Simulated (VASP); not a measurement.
# Si15H2C16 (a cell with a defect) in VASP: a series of runs

Si15H2C16 (a cell with a defect) is run at these levels: PBE; tasks: single point.

Program: VASP 6.6.1. These are calculated values, not measurements. Logs are shortened: lines on timing, memory, paths and dates and some standing lists are left out, and cuts for length are marked.

### Step 1. The cell of the first run

The cell holds a defect, 33 atoms: a = 6.188 Å, b = 6.188 Å, c = 10.129 Å, α = 90.00°, β = 90.00°, γ = 120.00°.

### Step 2. Single point, PBE

The input, INCAR:

```
SYSTEM = Si15H2C16
PREC = Accurate
ENCUT = 520
EDIFF = 1E-6
ISMEAR = 0
SIGMA = 0.01
LREAL = Auto
LASPH = .True.
NELM = 120
ALGO = Normal
ISIF = 2
LWAVE = .False.
LCHARG = .False.
GGA = PE
NBANDS = 85
GGA_COMPAT = .False.
```

The input, KPOINTS:

```
Automatic mesh
0
Gamma
  1 1 1
  0.25 0.25 0.25
```

The input, POSCAR:

```
Si15H2C16
1.0
    6.1879230256      0.0000000581      0.0000000000
   -3.0939615631      5.3588985078      0.0000000000
    0.0000000000      0.0000000000     10.1287833594
Si C H
15 16 2
Direct
    0.3374390193      0.1659490021      0.9373944298
   -0.0026779449     -0.0048180951      0.6879341454
    0.0046712557      0.0007066296      0.1904405630
    0.3365668745      0.6652645079      0.9378015444
    0.1620090324      0.8316017721      0.4389942948
   -0.0028533059      0.4978683322      0.6880415100
    0.0048683018      0.5043148582      0.1905550841
    0.8364889851      0.1657933767      0.9379181686
    0.6572032808      0.3298722971      0.4367141443
    0.4997670107     -0.0026950363      0.6873015882
    0.5034872340      0.0017398649      0.1870129009
    0.8377694058      0.6656793694      0.9381156769
    0.6609918239      0.8309252768      0.4369414251
    0.4939843288      0.4955771041      0.6851907276
    0.5114779359      0.5060612717      0.1890876219
    0.3330868391      0.1631912657      0.7498040548
    0.1790578203      0.3405489639      0.2370091113
   -0.0132665957     -0.0192781905      0.5027537921
    0.0044633310      0.0015977945      0.0011225974
    0.3323211764      0.6633780820      0.7504164838
    0.1708044425      0.8368206519      0.2513039700
   -0.0126131665      0.5052301302      0.5032230201
    0.0036417668      0.4993275425      0.0022401349
    0.8339424869      0.1636308236      0.7506201483
    0.6712106162      0.3349820579      0.2499006170
    0.4963573080     -0.0020617866      0.5010017930
    0.5025680780     -0.0005324453      0.0006332301
    0.8329035459      0.6635590683      0.7523052460
    0.6710505051      0.8389465362      0.2494538067
    0.5163903116      0.5098625764      0.5007462465
    0.5040634192      0.5000003259      0.0004515573
    0.0933591227      0.1725980342      0.4640453412
    0.0876276636      0.4161095219      0.4628505847
```

Potentials or basis: VASP PAW PBE potentials, release 64 (Si, C, H).

Command:

```console
$ cat potpaw_PBE.64/Si/POTCAR potpaw_PBE.64/C/POTCAR potpaw_PBE.64/H/POTCAR > POTCAR
$ mpirun -np 1 vasp_std > vasp.out
```

OUTCAR:

```text
SYSTEM = Si15H2C16
   PREC = Accurate
   ENCUT = 520
   EDIFF = 1E-6
   ISMEAR = 0
   LREAL = Auto
   LASPH = .True.
   NELM = 120
   ISIF = 2
   GGA = PE

 ion  position               nearest neighbor table
   1  0.337  0.166  0.937-  27 1.89  19 1.90  16 1.90  31 1.90  11 3.09   8 3.09  10 3.09   4 3.09
                            12 3.09  12 3.09   4 3.10   8 3.10  14 3.11   2 3.12   3 3.12  15 3.13
   2  0.997  0.995  0.688-  18 1.88  24 1.89  28 1.89  16 1.91   5 3.07   6 3.08  14 3.09  10 3.09
                            12 3.09   8 3.09  10 3.10  14 3.10   6 3.11   1 3.12  13 3.12
   3  0.005  0.001  0.190-  21 1.87  17 1.88  29 1.89  19 1.92  15 3.06   5 3.07   7 3.07  11 3.08
                            13 3.10  11 3.10   7 3.12   8 3.12   1 3.12  12 3.12  15 3.13
   4  0.337  0.665  0.938-  31 1.89  20 1.90  23 1.90  27 1.90  12 3.09   1 3.09   8 3.09   8 3.10
                             1 3.10  10 3.10  12 3.10  14 3.10  11 3.10  15 3.11   6 3.12   7 3.12
   5  0.162  0.832  0.439-  18 1.86  22 1.87  26 1.90  21 1.90   3 3.07   7 3.07   9 3.07   2 3.07
                            13 3.09   6 3.09  13 3.10  10 3.10   9 3.11  11 3.14
   6  0.997  0.498  0.688-  22 1.87  28 1.88  24 1.90  20 1.90   2 3.08  12 3.08  14 3.08  10 3.09
                             5 3.09   8 3.09  10 3.10  14 3.11   2 3.11   4 3.12   9 3.13
   7  0.005  0.504  0.191-  17 1.87  21 1.89  25 1.89  23 1.91  15 3.06   5 3.07   3 3.07  11 3.08
                            12 3.10  11 3.11   9 3.11   3 3.12   4 3.12  15 3.13   8 3.14
   8  0.836  0.166  0.938-  19 1.89  24 1.90  27 1.90  23 1.90   1 3.09  12 3.09  11 3.09   4 3.09
                             2 3.09   6 3.09   4 3.10  12 3.10   1 3.10  10 3.11   3 3.12   7 3.14
   9  0.657  0.330  0.437-  30 1.84  25 1.89  22 1.89  26 1.89  15 3.05  14 3.07   5 3.07  11 3.08
                            13 3.09  13 3.10  10 3.10   7 3.11   5 3.11   6 3.13
  10  0.500  0.997  0.687-  26 1.89  16 1.89  20 1.90  24 1.90  13 3.08   2 3.09  14 3.09   6 3.09
                             1 3.09   5 3.10   4 3.10   6 3.10  14 3.10   9 3.10   2 3.10   8 3.11
  11  0.503  0.002  0.187-  29 1.88  27 1.89  25 1.90  21 1.90   9 3.08   7 3.08  13 3.08   3 3.08
                             1 3.09   8 3.09  15 3.09  15 3.10   4 3.10   3 3.10   7 3.11   5 3.14
  12  0.838  0.666  0.938-  28 1.88  23 1.90  31 1.90  19 1.91   6 3.08  15 3.09   4 3.09   2 3.09
                             8 3.09   1 3.09   1 3.09   8 3.10   4 3.10   7 3.10   3 3.12
  13  0.661  0.831  0.437-  30 1.84  18 1.87  26 1.89  29 1.90  15 3.06  11 3.08  10 3.08   9 3.09
                             5 3.09  14 3.09   5 3.10   9 3.10   3 3.10   2 3.12
  14  0.494  0.496  0.685-  30 1.87  20 1.89  16 1.90  28 1.94   9 3.07   6 3.08   2 3.09  10 3.09
                            13 3.09  10 3.10   4 3.10   2 3.10   1 3.11   6 3.11
  15  0.511  0.506  0.189-  17 1.85  25 1.88  29 1.89  31 1.91   9 3.05  13 3.06   3 3.06   7 3.06
                            12 3.09  11 3.09  11 3.10   4 3.11   7 3.13   3 3.13   1 3.13
  16  0.333  0.163  0.750-  10 1.89  14 1.90   1 1.90   2 1.91
  17  0.179  0.341  0.237-  15 1.85   7 1.87   3 1.88
  18  0.987  0.981  0.503-  32 1.10   5 1.86  13 1.87   2 1.88
  19  0.004  0.002  0.001-   8 1.89   1 1.90  12 1.91   3 1.92
  20  0.332  0.663  0.750-  14 1.89   4 1.90  10 1.90   6 1.90
  21  0.171  0.837  0.251-   3 1.87   7 1.89  11 1.90   5 1.90
  22  0.987  0.505  0.503-  33 1.09   5 1.87   6 1.87   9 1.89
  23  0.004  0.499  0.002-  12 1.90   4 1.90   8 1.90   7 1.91
  24  0.834  0.164  0.751-   2 1.89   8 1.90   6 1.90  10 1.90
  25  0.671  0.335  0.250-  15 1.88   7 1.89   9 1.89  11 1.90
[... 213 lines left out ...]
   GGA     = PE    functional components
   LHFCALC =     F    Hartree Fock is set to
   AEXX    =    0.0000 exact exchange contribution
   IVDW    =     0    specifies the selected vdW correction
   LEPSILON=     F    determine dielectric tensor
   LRPA    =     F    only Hartree local field effects (RPA)
 non-spin polarized calculation
 Gauss-broadening in eV      SIGMA  =   0.01
  energy-cutoff  :      520.00
  volume of cell :      335.88
 maximum number of plane-waves:      9024
 NGX is ok and might be reduce to    48

 number of electron     126.0000001 magnetization

 Free energy of the ion-electron system (eV)
  ---------------------------------------------------
  ext. energy  EPLUGINS =         0.00000000
  ---------------------------------------------------
  free energy    TOTEN  =      -243.52014720 eV

  energy without entropy =     -243.52014720  energy(sigma->0) =     -243.52014720

 E-fermi :   7.3688     XC(G=0): -11.1649

 val. band max:        7.3243760529   @ k =   0.2500   0.5000   0.2500
 cond. band min:       7.7145938598   @ k =   0.5000  -0.2500   0.2500
 fundamental gap:      0.3902178069
 Fermi energy:         7.3687841671

 k-point     1 :       0.2500    0.2500    0.2500
  band No.  band energies     occupation
      1      -7.0130      2.00000
      2      -6.4368      2.00000
      3      -6.0720      2.00000
      4      -5.9274      2.00000
      5      -5.5290      2.00000
      6      -5.3579      2.00000
[... 457 lines left out ...]
     74      13.0474      0.00000
     75      13.2324      0.00000
 [bands above 75 left out]

------------------------ aborting loop because EDIFF is reached ----------------------------------------

  FORCE on cell =-STRESS in cart. coord.  units (eV):
  Direction    XX          YY          ZZ          XY          YZ          ZX
  --------------------------------------------------------------------------------------
  -------------------------------------------------------------------------------------
  Total       -0.3573241     -0.3784954      5.1367214     -2.0903191     -1.9387855     -3.2406386
  in kB       -1.7044928     -1.8054833     24.5029784     -9.9711545     -9.2483152    -15.4583618
  external PRESSURE =       6.9976674 kB  Pullay stress =       0.0000000 kB

 VOLUME and BASIS-vectors are now :
 -----------------------------------------------------------------------------
  energy-cutoff  :      520.00
  volume of cell :      335.88
      direct lattice vectors                 reciprocal lattice vectors
     6.187923026  0.000000058  0.000000000     0.161605112  0.093302757  0.000000000
    -3.093961563  5.358898508  0.000000000    -0.000000002  0.186605511  0.000000000
     0.000000000  0.000000000 10.128783359     0.000000000  0.000000000  0.098728541

 POSITION                                       TOTAL-FORCE (eV/Angst)
 -----------------------------------------------------------------------------------
      1.57461      0.88930      9.49467        -0.132641      0.080271     -0.007242
      3.09230      5.33308      6.96794         0.111928      0.036394     -0.009284
      0.02672      0.00379      1.92893        -0.079754      0.167993     -0.058197
      0.02435      3.56508      9.49879        -0.043480      0.068947      0.014102
     -1.57044      4.45647      4.44648         0.164412     -0.167290     -0.004993
      4.62988      2.66803      6.96902         0.141722     -0.091400     -0.067303
[... 25 lines left out ...]
      0.04369      0.92494      4.70021        -0.017655     -0.009334      0.044645
     -0.74519      2.22989      4.68811         0.155703     -0.051320     -0.034725
 -----------------------------------------------------------------------------------
    total drift:                               -0.050384     -0.014572     -0.020531

  FREE ENERGIE OF THE ION-ELECTRON SYSTEM (eV)
  ---------------------------------------------------
  free  energy   TOTEN  =      -243.5201472004 eV

  energy  without entropy=     -243.5201472004  energy(sigma->0) =     -243.52014720
```

Run time: 8.5 min. Hardware: 1 thread of Intel Xeon 8481C, shared host; peak memory 0.47 GiB.

Results:

```yaml
Free_energy: -243.5201 eV
Pressure: 0.7 GPa
Largest_force: 0.375 eV/Å
Band_gap_on_the_k_mesh: 0.39 eV
```

Forces on the atoms (eV/Å):
```
Si  -0.133  0.080 -0.007
Si   0.112  0.036 -0.009
Si  -0.080  0.168 -0.058
Si  -0.043  0.069  0.014
Si   0.164 -0.167 -0.005
Si   0.142 -0.091 -0.067
Si  -0.025  0.000  0.119
Si  -0.083  0.005  0.015
Si   0.254  0.032  0.043
Si   0.042  0.015 -0.006
Si  -0.116  0.089  0.002
Si  -0.259  0.084  0.154
Si  -0.182  0.019 -0.190
Si   0.030 -0.119  0.103
Si  -0.199 -0.051 -0.043
C   -0.135  0.055  0.004
C    0.080 -0.071 -0.055
C    0.162  0.285  0.182
C    0.054 -0.134  0.034
C   -0.132  0.074 -0.006
C    0.142 -0.104 -0.026
C   -0.118  0.052  0.039
C    0.071 -0.029 -0.172
C   -0.162  0.082  0.022
C    0.123 -0.090 -0.030
C   -0.037  0.031  0.008
C    0.072 -0.047 -0.002
C   -0.199 -0.009 -0.190
C    0.191 -0.091  0.088
C    0.000 -0.140  0.036
C    0.124  0.029 -0.003
H   -0.018 -0.009  0.045
H    0.156 -0.051 -0.035
```

Caveat: the k points lie up to 0.59 Å⁻¹ apart.

### Step 3. Single point, PBE

The input, INCAR:

```
SYSTEM = Si15H2C16
ALGO = Normal
EDIFF = 1E-6
ENCUT = 520
GGA = PE
GGA_COMPAT = .False.
ISIF = 2
ISMEAR = 0
LASPH = .True.
LCHARG = .False.
LREAL = Auto
LWAVE = .False.
NBANDS = 85
NELM = 120
PREC = Accurate
SIGMA = 0.01
```

KPOINTS is that of step 2.

POSCAR, as its differences from that of step 2:

```diff
@@ -2,5 +2,5 @@
 1.0
-    6.1879230256      0.0000000581      0.0000000000
-   -3.0939615631      5.3588985078      0.0000000000
-    0.0000000000      0.0000000000     10.1287833594
+    6.1879230315      0.0000000592      0.0000000000
+   -3.0939615615      5.3588985092      0.0000000000
+    0.0000000000      0.0000000000     10.1287833600
 Si C H
```

Potentials or basis: VASP PAW PBE potentials, release 64 (Si, C, H).

Command:

```console
$ cat potpaw_PBE.64/Si/POTCAR potpaw_PBE.64/C/POTCAR potpaw_PBE.64/H/POTCAR > POTCAR
$ mpirun -np 1 vasp_std > vasp.out
```

OUTCAR:

```text
SYSTEM = Si15H2C16
   EDIFF = 1E-6
   ENCUT = 520
   GGA = PE
   ISIF = 2
   ISMEAR = 0
   LASPH = .True.
   LREAL = Auto
   NELM = 120
   PREC = Accurate

 ion  position               nearest neighbor table
   1  0.337  0.166  0.937-  27 1.89  19 1.90  16 1.90  31 1.90  11 3.09   8 3.09  10 3.09   4 3.09
                            12 3.09  12 3.09   4 3.10   8 3.10  14 3.11   2 3.12   3 3.12  15 3.13
   2  0.997  0.995  0.688-  18 1.88  24 1.89  28 1.89  16 1.91   5 3.07   6 3.08  14 3.09  10 3.09
                            12 3.09   8 3.09  10 3.10  14 3.10   6 3.11   1 3.12  13 3.12
   3  0.005  0.001  0.190-  21 1.87  17 1.88  29 1.89  19 1.92  15 3.06   5 3.07   7 3.07  11 3.08
                            13 3.10  11 3.10   7 3.12   8 3.12   1 3.12  12 3.12  15 3.13
   4  0.337  0.665  0.938-  31 1.89  20 1.90  23 1.90  27 1.90  12 3.09   1 3.09   8 3.09   8 3.10
                             1 3.10  10 3.10  12 3.10  14 3.10  11 3.10  15 3.11   6 3.12   7 3.12
   5  0.162  0.832  0.439-  18 1.86  22 1.87  26 1.90  21 1.90   3 3.07   7 3.07   9 3.07   2 3.07
                            13 3.09   6 3.09  13 3.10  10 3.10   9 3.11  11 3.14
   6  0.997  0.498  0.688-  22 1.87  28 1.88  24 1.90  20 1.90   2 3.08  12 3.08  14 3.08  10 3.09
[... 278 lines left out ...]
      4      -5.9274      2.00000
      5      -5.5290      2.00000
      6      -5.3579      2.00000
[... 457 lines left out ...]
     74      13.0474      0.00000
     75      13.2324      0.00000
 [bands above 75 left out]

------------------------ aborting loop because EDIFF is reached ----------------------------------------

  FORCE on cell =-STRESS in cart. coord.  units (eV):
  Direction    XX          YY          ZZ          XY          YZ          ZX
  --------------------------------------------------------------------------------------
  -------------------------------------------------------------------------------------
  Total       -0.3573252     -0.3784959      5.1367213     -2.0903195     -1.9387855     -3.2406386
  in kB       -1.7044978     -1.8054858     24.5029776     -9.9711567     -9.2483155    -15.4583616
  external PRESSURE =       6.9976647 kB  Pullay stress =       0.0000000 kB

 VOLUME and BASIS-vectors are now :
 -----------------------------------------------------------------------------
  energy-cutoff  :      520.00
  volume of cell :      335.88
      direct lattice vectors                 reciprocal lattice vectors
     6.187923031  0.000000059  0.000000000     0.161605112  0.093302757  0.000000000
    -3.093961562  5.358898509  0.000000000    -0.000000002  0.186605511  0.000000000
     0.000000000  0.000000000 10.128783360     0.000000000  0.000000000  0.098728541

 POSITION                                       TOTAL-FORCE (eV/Angst)
 -----------------------------------------------------------------------------------
      1.57461      0.88930      9.49467        -0.132641      0.080271     -0.007242
      3.09230      5.33308      6.96794         0.111928      0.036394     -0.009284
      0.02672      0.00379      1.92893        -0.079754      0.167993     -0.058197
      0.02435      3.56508      9.49879        -0.043480      0.068947      0.014102
     -1.57044      4.45647      4.44648         0.164412     -0.167290     -0.004993
      4.62988      2.66803      6.96902         0.141722     -0.091400     -0.067303
[... 25 lines left out ...]
      0.04369      0.92494      4.70021        -0.017655     -0.009334      0.044645
     -0.74519      2.22989      4.68811         0.155703     -0.051320     -0.034725
 -----------------------------------------------------------------------------------
    total drift:                               -0.050384     -0.014572     -0.020531

  FREE ENERGIE OF THE ION-ELECTRON SYSTEM (eV)
  ---------------------------------------------------
  free  energy   TOTEN  =      -243.5201471983 eV

  energy  without entropy=     -243.5201471983  energy(sigma->0) =     -243.52014720
```

OSZICAR:

```text
N       E                     dE             d eps       ncg     rms          rms(c)
DAV:   1     0.388074191604E+03    0.38807E+03   -0.58101E+04  1020   0.134E+03
DAV:   2    -0.230110408074E+03   -0.61818E+03   -0.59101E+03  1298   0.236E+02
[... 11 lines left out ...]
DAV:  14    -0.243520094033E+03    0.19745E-02   -0.20459E-02  1616   0.218E-01    0.418E-02
DAV:  15    -0.243520173364E+03   -0.79331E-04   -0.60610E-04  1192   0.720E-02    0.550E-02
DAV:  16    -0.243520171433E+03    0.19308E-05   -0.10714E-05  1272   0.117E-02    0.533E-02
DAV:  17    -0.243520167726E+03    0.37075E-05   -0.29799E-06   960   0.562E-03    0.467E-02
DAV:  18    -0.243520146630E+03    0.21096E-04   -0.29236E-04  1288   0.311E-02    0.251E-02
DAV:  19    -0.243520147691E+03   -0.10611E-05   -0.18101E-05  1224   0.138E-02    0.240E-02
DAV:  20    -0.243520147198E+03    0.49316E-06   -0.19495E-06   600   0.431E-03
   1 F= -.24352015E+03 E0= -.24352015E+03  d E =-.257131E-11
```

It took 5.8 min on 1 thread of Intel Xeon (Emerald Rapids), shared host; peak memory 0.47 GiB.

Results:

| Item | Value |
| --- | --- |
| Free energy | -243.5201 eV |
| Pressure | 0.7 GPa |
| Largest force | 0.375 eV/Å |
| Band gap on the k mesh | 0.39 eV |

Forces on the atoms (eV/Å):
```
Si  -0.133  0.080 -0.007
Si   0.112  0.036 -0.009
Si  -0.080  0.168 -0.058
Si  -0.043  0.069  0.014
Si   0.164 -0.167 -0.005
Si   0.142 -0.091 -0.067
Si  -0.025  0.000  0.119
Si  -0.083  0.005  0.015
Si   0.254  0.032  0.043
Si   0.042  0.015 -0.006
Si  -0.116  0.089  0.002
Si  -0.259  0.084  0.154
Si  -0.182  0.019 -0.190
Si   0.030 -0.119  0.103
Si  -0.199 -0.051 -0.043
C   -0.135  0.055  0.004
C    0.080 -0.071 -0.055
C    0.162  0.285  0.182
C    0.054 -0.134  0.034
C   -0.132  0.074 -0.006
C    0.142 -0.104 -0.026
C   -0.118  0.052  0.039
C    0.071 -0.029 -0.172
C   -0.162  0.082  0.022
C    0.123 -0.090 -0.030
C   -0.037  0.031  0.008
C    0.072 -0.047 -0.002
C   -0.199 -0.009 -0.190
C    0.191 -0.091  0.088
C    0.000 -0.140  0.036
C    0.124  0.029 -0.003
H   -0.018 -0.009  0.045
H    0.156 -0.051 -0.035
```

Stress tensor (GPa, compression positive):
```
-0.17 -1.00 -1.55
-1.00 -0.18 -0.92
-1.55 -0.92  2.45
```

Caveat: the k points lie up to 0.59 Å⁻¹ apart.
